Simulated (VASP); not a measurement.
# BP in VASP: single point with HSE06

Aim: the single point of BP with HSE06.

Everything below comes from runs of VASP 6.6.1. Logs are shortened: lines on timing, memory, paths and dates and some standing lists are left out, and cuts for length are marked.

## 1. The cell of the first run

The cell holds a slab with vacuum, 2 atoms: a = 3.187 Å, b = 3.187 Å, c = 21.320 Å, α = 90.00°, β = 90.00°, γ = 120.00°.

## 2. Single point, HSE06

POSCAR

```
BP
1.0
    3.1872808106      0.0000000000      0.0000000000
   -1.5936404053      2.7602661510      0.0000000000
    0.0000000000      0.0000000000     21.3200000000
B P
1 1
Direct
    0.3333333333      0.6666666667      0.6527522988
    0.0000000000      0.0000000000      0.6523077301
```

INCAR.step1

```
ALGO = Normal
DIPOL = 0.5 0.5 0.653
EDIFF = 1E-5
ENCUT = 420
GGA = PE
GGA_COMPAT = False
IDIPOL = 3
ISIF = 2
ISMEAR = 0
LASPH = True
LCHARG = False
LDIPOL = True
LREAL = False
LWAVE = True
NBANDS = 11
NELM = 120
NELMDL = -8
PREC = Accurate
SIGMA = 0.04
```

INCAR.step2

```
ALGO = Normal
DIPOL = 0.5 0.5 0.653
EDIFF = 1E-6
ENCUT = 420
GGA = PE
GGA_COMPAT = False
HFSCREEN = 0.2079
IDIPOL = 3
ISIF = 2
ISMEAR = 0
ISTART = 1
LASPH = True
LCHARG = False
LDIPOL = True
LHFCALC = True
LREAL = False
LWAVE = False
NBANDS = 11
NELM = 120
PREC = Accurate
PRECFOCK = Normal
SIGMA = 0.04
```

KPOINTS

```
k-points
0
Gamma
  6 6 1
```

Potentials or basis: VASP PAW PBE potentials, release 64 (B, P).

Launch:

```bash
> cat potpaw_PBE.64/B/POTCAR potpaw_PBE.64/P/POTCAR > POTCAR
> cp INCAR.step1 INCAR
> mpirun -np 1 vasp_std > vasp.out
> cp INCAR.step2 INCAR
> mpirun -np 1 vasp_std > vasp.out
```

OUTCAR:

```text
EDIFF = 1E-6
   ENCUT = 420
   GGA = PE
   HFSCREEN = 0.2079
   ISIF = 2
   ISMEAR = 0
   ISTART = 1
   LASPH = True
   LHFCALC = True
   LREAL = False
   NELM = 120
   PREC = Accurate
   PRECFOCK = Normal

 ion  position               nearest neighbor table
   1  0.333  0.667  0.653-   2 1.84   2 1.84   2 1.84
   2  0.000  0.000  0.652-   1 1.84   1 1.84   1 1.84

  LATTYP: Found a hexagonal cell.
 ALAT       =     3.1872808106
 C/A-ratio  =     6.6890874281

  Lattice vectors:

 A1 = (   3.1872808106,   0.0000000000,   0.0000000000)
 A2 = (  -1.5936404053,   2.7602661510,   0.0000000000)
 A3 = (   0.0000000000,   0.0000000000,  21.3200000000)

Analysis of symmetry for initial positions (statically):
=====================================================================
 Subroutine PRICEL returns:
 Original cell was already a primitive cell.

 Routine SETGRP: Setting up the symmetry group for a
 hexagonal supercell.

 Subroutine GETGRP returns: Found  6 space group operations
 (whereof  6 operations were pure point group operations)
 out of a pool of 24 trial point group operations.

The static configuration has the point symmetry C_3v.

Analysis of symmetry for dynamics (positions and initial velocities):
=====================================================================
 Subroutine PRICEL returns:
 Original cell was already a primitive cell.

 Routine SETGRP: Setting up the symmetry group for a
 hexagonal supercell.

 Subroutine GETGRP returns: Found  6 space group operations
 (whereof  6 operations were pure point group operations)
 out of a pool of 24 trial point group operations.

The dynamic configuration has the point symmetry C_3v.

 Subroutine INISYM returns: Found  6 space group operations
 (whereof  6 operations are pure point group operations),
 and found     1 'primitive' translations

----------------------------------------------------------------------------------------

                                     Primitive cell

  volume of cell :     187.5679

  direct lattice vectors                    reciprocal lattice vectors
     3.187280811  0.000000000  0.000000000     0.313747065  0.181141952  0.000000000
    -1.593640405  2.760266151  0.000000000     0.000000000  0.362283905  0.000000000
     0.000000000  0.000000000 21.320000000     0.000000000  0.000000000  0.046904315

  length of vectors
     3.187280811  3.187280811 21.320000000     0.362283905  0.362283905  0.046904315

  position of ions in fractional coordinates (direct lattice)
     0.333333333  0.666666667  0.652752299
     0.000000000  0.000000000  0.652307730

  ion indices of the primitive-cell ions
   primitive index   ion index
                 1           1
                 2           2

----------------------------------------------------------------------------------------

 KPOINTS: k-points

Automatic generation of k-mesh.
 Grid dimensions read from file:
 generate k-points for:    6    6    1

 Generating k-lattice:

  Cartesian coordinates                     Fractional coordinates (reciprocal lattice)
     0.052291178  0.030190325  0.000000000     0.166666667  0.000000000  0.000000000
     0.000000000  0.060380651  0.000000000     0.000000000  0.166666667  0.000000000
     0.000000000  0.000000000  0.046904315     0.000000000  0.000000000  1.000000000

  Length of vectors
     0.060380651  0.060380651  0.046904315

  Shift w.r.t. Gamma in fractional coordinates (k-lattice)
     0.000000000  0.000000000  0.000000000

 Subroutine IBZKPT returns following result:
 ===========================================

 Found      7 irreducible k-points:

 Following reciprocal coordinates:
            Coordinates               Weight
  0.000000  0.000000  0.000000      1.000000
  0.166667  0.000000  0.000000      6.000000
  0.333333  0.000000  0.000000      6.000000
  0.500000  0.000000  0.000000      3.000000
  0.166667  0.166667  0.000000      6.000000
  0.333333  0.166667  0.000000     12.000000
  0.333333  0.333333  0.000000      2.000000
   k-points           NKPTS =      7   k-points in BZ     NKDIM =     36   number of bands    NBANDS=     11
   number of dos      NEDOS =    301   number of ions     NIONS =      2
   total plane-waves  NPLWV =  82944
   dimension x,y,z NGX =    24 NGY =   24 NGZ =  144
   dimension x,y,z NGXF=    48 NGYF=   48 NGZF=  288
   ions per type =               1   1
   NGX,Y,Z   is equivalent  to a cutoff of  12.52, 12.52, 11.23 a.u.
   NGXF,Y,Z  is equivalent  to a cutoff of  25.04, 25.04, 22.46 a.u.
 SYSTEM =  unknown system
   PREC   = accura    normal or accurate (medium, high low for compatibility)
   ISTART =      1    job   : 0-new  1-cont  2-samecut
   ICHARG =      0    charge: 1-file 2-atom 10-const
   ISPIN  =      1    spin polarized calculation?
   LNONCOLLINEAR =      F non collinear calculations
   LSORBIT =      F    spin-orbit coupling
   LASPH  =      T    aspherical Exc in radial PAW
   ENCUT  =  420.0 eV  30.87 Ry    5.56 a.u.   5.33  5.33 35.63*2*pi/ulx,y,z
   NELM   =    120;   NELMIN=  2; NELMDL=  0     # of ELM steps
   EDIFF  = 0.1E-05   stopping-criterion for ELM
   LREAL  =      F    real-space projection
   EDIFFG = 0.1E-04   stopping-criterion for IOM
   NSW    =      0    number of steps for IOM
   IBRION =     -1    ionic relax: 0-MD 1-quasi-New 2-CG
   NFREE  =      0    steps in history (QN), initial steepest desc. (CG)
   ISIF   =      2    stress and relaxation
   ISYM   =      3    0-nonsym 1-usesym 2-fastsym
   POTIM  = 0.5000    time-step for ionic-motion
   TEBEG  =    0.0;   TEEND  =   0.0 temperature during run
   PSTRESS=    0.0 pullay stress
   NELECT =       8.0000    total number of electrons
   NUPDOWN=      -1.0000    fix difference up-down
   EMIN   =  10.00;   EMAX   =-10.00  energy-range for DOS
   EFERMI =   0.00;   METHOD = LEGACY
   ISMEAR =     0;   SIGMA  =   0.04  broadening in eV -4-tet -1-fermi 0-gaus
   EFERMI_NEDOS =   21; number of points for ismear=-14 and -15
   IALGO  =     38    algorithm
   IMIX   =      1    mixing-type and parameters
     AMIX     =   0.40;   BMIX     =  1.00
     AMIX_MAG =   1.60;   BMIX_MAG =  1.00
  volume/ion in A,a.u.               =      93.78       632.89
  Fermi-wavevector in a.u.,A,eV,Ry     =   0.571986  1.080897  4.451389  0.327168
  Thomas-Fermi vector in A             =   1.612674
   LORBIT       =      0    0 simple, 1 ext, 2 COOP (PROOUT), +10 PAW based schemes
   GGA     = PE    functional components
   LHFCALC =     T    Hartree Fock is set to
   PRECFOCK=normal    Normal, Fast or Accurate (Low or Medium for compatibility)
   ENCUT4O =  -1.0   cutoff for four orbital integrals eV
   NKREDX  =     1    reduce k-point grid by
   NKREDY  =     1    reduce k-point grid by
   NKREDZ  =     1    reduce k-point grid by
   AEXX    =    0.2500 exact exchange contribution
   HFSCREEN=    0.2079 screening length (either q_TF or 0.3 A-1)
   HFSCREENC=   0.2079 screening length for correlation (either q_TF or 0.3 A-1)
   ENCUTFOCK=  -1.0 apply spherical cutoff to Coloumb kernel
   IVDW    =     0    specifies the selected vdW correction
   LEPSILON=     F    determine dielectric tensor
   LRPA    =     F    only Hartree local field effects (RPA)
 non-spin polarized calculation
 Gauss-broadening in eV      SIGMA  =   0.04
  energy-cutoff  :      420.00
  volume of cell :      187.57
 maximum number of plane-waves:      3731
 NGX is ok and might be reduce to    24
  NGX = 16; NGY = 16; NGZ =108

 number of electron       8.0000001 magnetization

 dipolmoment           0.000000      0.000000      0.000141 electrons x Angstroem

 Free energy of the ion-electron system (eV)
  ---------------------------------------------------
  ext. energy  EPLUGINS =         0.00000000
  ---------------------------------------------------
  free energy    TOTEN  =       -13.94105883 eV

  energy without entropy =      -13.94105883  energy(sigma->0) =      -13.94105883

 E-fermi :  -3.6518     XC(G=0):  -1.6746

 val. band max:       -3.8614677457   @ k =   0.3333   0.3333   0.0000
 cond. band min:      -2.5270956849   @ k =   0.3333   0.3333   0.0000
 fundamental gap:      1.3343720608
 Fermi energy:        -3.6517793983

 k-point     1 :       0.0000    0.0000    0.0000
  band No.  band energies     occupation
      1     -19.3560      2.00000
      2      -8.7249      2.00000
      3      -5.9254      2.00000
      4      -5.9254      2.00000
      5       0.3529      0.00000
      6       1.4464      0.00000
      7       1.6964      0.00000
      8       1.7329      0.00000
      9       1.7329      0.00000
     10       2.5804      0.00000
     11       2.7410      0.00000

 k-point     2 :       0.1667    0.0000    0.0000
  band No.  band energies     occupation
      1     -18.8823      2.00000
      2      -8.1892      2.00000
      3      -7.8866      2.00000
      4      -6.6666      2.00000
      5       0.8102      0.00000
      6       1.1446      0.00000
      7       1.9848      0.00000
      8       2.2481      0.00000
      9       3.1188      0.00000
     10       3.3863      0.00000
     11       3.4508      0.00000

 k-point     3 :       0.3333    0.0000    0.0000
  band No.  band energies     occupation
      1     -17.5299      2.00000
      2     -11.2568      2.00000
      3      -7.7209      2.00000
      4      -6.6470      2.00000
      5       0.1306      0.00000
      6       0.4527      0.00000
      7       2.5046      0.00000
      8       3.6102      0.00000
      9       3.8878      0.00000
     10       4.7427      0.00000
     11       5.0030      0.00000

 k-point     4 :       0.5000    0.0000    0.0000
  band No.  band energies     occupation
      1     -16.1623      2.00000
      2     -13.4050      2.00000
      3      -8.1342      2.00000
      4      -5.0867      2.00000
      5      -1.9080      0.00000
      6      -0.2184      0.00000
      7       4.6818      0.00000
      8       5.4980      0.00000
      9       6.1346      0.00000
     10       6.3053      0.00000
     11       6.5948      0.00000

 k-point     5 :       0.1667    0.1667    0.0000
  band No.  band energies     occupation
      1     -17.9623      2.00000
      2      -9.9400      2.00000
      3      -8.2675      2.00000
      4      -7.1396      2.00000
      5       1.6423      0.00000
      6       1.7841      0.00000
      7       2.1632      0.00000
      8       3.0467      0.00000
      9       3.3369      0.00000
     10       3.7694      0.00000
     11       4.1814      0.00000

 k-point     6 :       0.3333    0.1667    0.0000
  band No.  band energies     occupation
      1     -16.3615      2.00000
      2     -12.5372      2.00000
      3      -9.4807      2.00000
      4      -5.2716      2.00000
      5      -1.2512      0.00000
      6       1.9791      0.00000
      7       4.0260      0.00000
      8       4.5043      0.00000
      9       5.5098      0.00000
     10       5.5336      0.00000
     11       6.1131      0.00000

 k-point     7 :       0.3333    0.3333    0.0000
  band No.  band energies     occupation
      1     -15.4061      2.00000
      2     -12.9655      2.00000
      3     -11.0415      2.00000
      4      -3.8615      2.00000
      5      -2.5271      0.00000
      6       3.1818      0.00000
      7       4.5298      0.00000
      8       5.5376      0.00000
      9       6.7702      0.00000
     10       7.6834      0.00000
     11       7.8394      0.00000

------------------------ aborting loop because EDIFF is reached ----------------------------------------

 vacuum level on the upper side and lower side of the slab       (xc-potential included)         0.002        -0.001

  FORCE on cell =-STRESS in cart. coord.  units (eV):
  Direction    XX          YY          ZZ          XY          YZ          ZX
  --------------------------------------------------------------------------------------
  -------------------------------------------------------------------------------------
  Total        0.3525111      0.3525111     -0.0111540      0.0000000      0.0000000      0.0000000
  in kB        3.0110981      3.0110981     -0.0952759      0.0000000      0.0000000      0.0000000
  external PRESSURE =       1.9756401 kB  Pullay stress =       0.0000000 kB

 VOLUME and BASIS-vectors are now :
 -----------------------------------------------------------------------------
  energy-cutoff  :      420.00
  volume of cell :      187.57
      direct lattice vectors                 reciprocal lattice vectors
     3.187280811  0.000000000  0.000000000     0.313747065  0.181141952  0.000000000
    -1.593640405  2.760266151  0.000000000     0.000000000  0.362283905  0.000000000
     0.000000000  0.000000000 21.320000000     0.000000000  0.000000000  0.046904315

 POSITION                                       TOTAL-FORCE (eV/Angst)
 -----------------------------------------------------------------------------------
     -0.00000      1.84018     13.91668         0.000000     -0.000000     -0.025798
      0.00000      0.00000     13.90720         0.000000      0.000000      0.025798
 -----------------------------------------------------------------------------------
    total drift:                                0.000000     -0.000000      0.000070

  FREE ENERGIE OF THE ION-ELECTRON SYSTEM (eV)
  ---------------------------------------------------
  free  energy   TOTEN  =       -13.9410588317 eV

  energy  without entropy=      -13.9410588317  energy(sigma->0) =      -13.94105883

 vacuum level on the upper side and lower side of the slab         1.526         1.523
```

Run time: 4.3 min. Hardware: 1 thread of Intel Xeon 8259CL, shared host; peak memory 0.37 GiB.

What came out:

* Free energy: -13.9411 eV
* Largest force: 0.026 eV/Å
* Band gap on the k mesh: 1.33 eV

Forces in eV/Å, atoms in the order of the input:
```
B    0.000  0.000 -0.026
P    0.000  0.000  0.026
```

Caveat: the PAW data sets were made with another functional, which shifts forces and pressure a little.
